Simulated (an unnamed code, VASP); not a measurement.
Two plane-wave programs on Sr3AgIrO6

Contents of INCAR:

```
PREC     = Accurate       # precision mode
ENCUT    = 520            # plane-wave cutoff, eV
EDIFF    = 1E-6           # SCF threshold, eV
ISMEAR   = 0              # smearing method
SIGMA    = 0.05           # smearing width, eV
LREAL    = Auto         
LASPH    = True           # aspherical terms in the spheres
NELM     = 150            # most SCF steps
ALGO     = Normal         # electronic algorithm
ISIF     = 2              # what is computed and relaxed
LWAVE    = False          # write WAVECAR
LCHARG   = True           # write CHGCAR
ISPIN    = 2              # spin polarisation
MAGMOM   = 0 0 0 0 0 0 0 0 2 -2 0 0 0 0 0 0 0 0 0 0 0 0 # initial moments
LORBIT   = 11             # projections on sites
LMAXMIX  = 4              # l up to which the mixer works
LDAU     = True           # DFT+U
LDAUTYPE = 2            
LDAUL    = -1 -1 2 -1     # shell
LDAUU    = 0 0 2 0        # U, eV
LDAUJ    = 0 0 0 0      
LDAUPRINT= 1            
GGA      = PE             # functional
LELF     = True           # ELF
LVHAR    = True         
NBANDS   = 107            # bands
```

The input KPOINTS:

```
regular mesh
0
Gamma
  2 2 2
```

The input POSCAR:

```
Sr3AgIrO6
1.0
    4.8148104878      2.7798321312      4.0317849109
   -4.8148104878      2.7798321312      4.0317849109
    0.0000000000     -5.5596642624      4.0317849109
Sr Ag Ir O
6 2 2 12
Direct
    0.3945329698      0.1054670302      0.7500000000
    0.7500000000      0.3945329698      0.1054670302
    0.6054670302      0.8945329698      0.2500000000
    0.1054670302      0.7500000000      0.3945329698
    0.8945329698      0.2500000000      0.6054670302
    0.2500000000      0.6054670302      0.8945329698
    0.2500000000      0.2500000000      0.2500000000
    0.7500000000      0.7500000000      0.7500000000
    0.5000000000      0.5000000000      0.5000000000
    1.0000000000      0.0000000000      1.0000000000
    0.2764688117      0.9390989842      0.0735155291
    0.0735155291      0.2764688117      0.9390989842
    0.9390989842      0.0735155291      0.2764688117
    0.5609010158      0.2235311883      0.4264844709
    0.4264844709      0.5609010158      0.2235311883
    0.2235311883      0.4264844709      0.5609010158
    0.7235311883      0.0609010158      0.9264844709
    0.9264844709      0.7235311883      0.0609010158
    0.0609010158      0.9264844709      0.7235311883
    0.4390989842      0.7764688117      0.5735155291
    0.7764688117      0.5735155291      0.4390989842
    0.5735155291      0.4390989842      0.7764688117
```

Input for the unnamed code:

```yaml
crystal:
  lattice:
    - [4.8148104878, 2.7798321312, 4.0317849109]
    - [-4.8148104878, 2.7798321312, 4.0317849109]
    - [0.0, -5.5596642624, 4.0317849109]
  atoms:
    - { symbol: Sr, position: [0.3945329698, 0.1054670302, 0.75] }
    - { symbol: Sr, position: [0.75, 0.3945329698, 0.1054670302] }
    - { symbol: Sr, position: [0.6054670302, 0.8945329698, 0.25] }
    - { symbol: Sr, position: [0.1054670302, 0.75, 0.3945329698] }
    - { symbol: Sr, position: [0.8945329698, 0.25, 0.6054670302] }
    - { symbol: Sr, position: [0.25, 0.6054670302, 0.8945329698] }
    - { symbol: Ag, position: [0.25, 0.25, 0.25] }
    - { symbol: Ag, position: [0.75, 0.75, 0.75] }
    - { symbol: Ir, position: [0.5, 0.5, 0.5], spin: 2.0 }
    - { symbol: Ir, position: [1.0, 0.0, 1.0], spin: -2.0 }
    - { symbol: O, position: [0.2764688117, 0.9390989842, 0.0735155291] }
    - { symbol: O, position: [0.0735155291, 0.2764688117, 0.9390989842] }
    - { symbol: O, position: [0.9390989842, 0.0735155291, 0.2764688117] }
    - { symbol: O, position: [0.5609010158, 0.2235311883, 0.4264844709] }
    - { symbol: O, position: [0.4264844709, 0.5609010158, 0.2235311883] }
    - { symbol: O, position: [0.2235311883, 0.4264844709, 0.5609010158] }
    - { symbol: O, position: [0.7235311883, 0.0609010158, 0.9264844709] }
    - { symbol: O, position: [0.9264844709, 0.7235311883, 0.0609010158] }
    - { symbol: O, position: [0.0609010158, 0.9264844709, 0.7235311883] }
    - { symbol: O, position: [0.4390989842, 0.7764688117, 0.5735155291] }
    - { symbol: O, position: [0.7764688117, 0.5735155291, 0.4390989842] }
    - { symbol: O, position: [0.5735155291, 0.4390989842, 0.7764688117] }
basis:
  ecutwfc: 420
  ecutrho_ratio: 4
kpoints:
  mp_grid: { grid: [2, 2, 2] }
hamiltonian:
  xc: pbe
  hubbard: { sites: [{ species: Ir, l: d, u_eff: 2.0 }] }
scf:
  occupations: { method: gaussian, width: 0.05 }
output:
  forces: true
  stress: true
  eigenvalues: true
  populations: true
  hubbard: { sites: [{ species: Ir, l: d }] }
magnetization:
  spin_polarized: true
```

Alike in both runs: task single point; functional PBE; k mesh 2 × 2 × 2; occupations gaussian, width 0.05 eV; collinear spin; Hubbard terms Ir d U = 2.0 eV.

|  | VASP | unnamed code |
| --- | --- | --- |
| version | VASP 6.6.1 | unnamed code |
| potentials or method | VASP PAW PBE potentials, release 64 (Sr_sv, Ag, Ir, O) | scalar-relativistic, plane waves, PAW |
| plane-wave cutoff (eV) | 520 | 420 |
| valence electrons in the cell | 172 | 204 |

```tsv
	VASP	unnamed code	unnamed code less VASP
gap on the k mesh at the Fermi level (eV)	0.37	0.31	-0.061
least direct gap on the mesh (eV)	0.39	0.34	-0.052
pressure (GPa)	0.2	-0.2	-0.42
traceless stress, the component that is largest in VASP (GPa)	-0.08	-0.03	+0.043
rms of the force components (eV/Å)	0.014	0.011	-0.0021
net moment per atom (μB)	0.00	0.00	0.000
size of the moment on the site where the two differ most (μB)	1.03	0.70	-0.337
```

Site moments also hang on the region over which each program counts them. The programs project onto different local orbitals, so the same U acts differently, and such runs can settle in different states. Atom by atom the forces differ by 0.004 eV/Å (rms over components). VASP's potentials hold 172 valence electrons a cell and the unnamed code's 204, so a difference there can come from the potentials and not from the codes.

The k mesh is coarse, so the values compare programs but aren't converged. Neither program's run includes spin-orbit coupling.

Time and hardware:

|  | unnamed code | VASP |
| --- | --- | --- |
| wall time | 86 s | not given |
| run on | 8 threads | 1 core |
| processor | Arm Neoverse N1 | AMD EPYC 7R43 (Zen 3) |
| launch command | `dft run input.yaml --threads 8 --pin off --max-ram 22528MiB --backend cpu --events-out ev --progress --plain --runs-dir out` | `mpirun -np 1 vasp_std > vasp.out` |

Each run was timed once on a shared host, so it is rough. A time includes anything else that the run computed. The unnamed code was a development build.
